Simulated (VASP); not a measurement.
Wanted: the native input for a VASP 6.6.1 run.

```
Task                   : electric field gradients
Functional             : PBE
Potentials or basis    : VASP PAW PBE potentials, release 64 (Ge_d)
Cutoff                 : 410 eV
k mesh                 : 10 × 10 × 10
Occupations            : fermi-dirac, width 0.05 eV
Spin                   : no spin polarisation
Dipole correction      : no
Further INCAR settings : ALGO = Normal; EDIFF = 1e-08; NBANDS = 21
```

The structure of Ge lies in POSCAR:

```
Ge
1.0
    0.0000000000      2.8287700000      2.7439069000
    2.8287700000      0.0000000000      2.7439069000
    2.8287700000      2.8287700000      0.0000000000
Ge
2
Direct
    0.5000000000      0.5000000000      0.5000000000
    0.7500000000      0.7500000000      0.7500000000
```

This cell differs from its parent crystal: zz strain of -3 %.

One way to write it, as run:

INCAR

```
SYSTEM = Ge
ALGO = Normal ; EDIFF = 1E-8
ENCUT = 410 ; GGA = PE
GGA_COMPAT = .FALSE. ; ISIF = 2
ISMEAR = -1 ; LASPH = .TRUE.
LCHARG = .FALSE. ; LEFG = .TRUE.
LREAL = .FALSE. ; LWAVE = .FALSE.
NBANDS = 21 ; NELM = 120
PREC = Accurate ; SIGMA = 0.05
```

KPOINTS

```
k-points
0
G
  10 10 10
  0 0 0
```

Potentials or basis: VASP PAW PBE potentials, release 64 (Ge_d).

Command:

```bash
$ cat potpaw_PBE.64/Ge_d/POTCAR > POTCAR
$ mpirun -np 1 vasp_std > vasp.out
```

It gave:

- Pressure: 5.7 GPa
- Band gap on the k mesh: 0.11 eV (least direct gap 0.15 eV)
- Largest electric field gradient by atom: Ge +1.0 V/Å²

Caveat: the cell differs from its parent crystal (zz strain of -3 %); the cell stands under pressure; without QUAD_EFG the Cq values of the log hold for a quadrupole moment of 1 mb, not for the nuclei.

Wall time 77 s on 1 thread of Intel Xeon 8259CL, with other jobs on the host, peak memory 0.19 GiB.
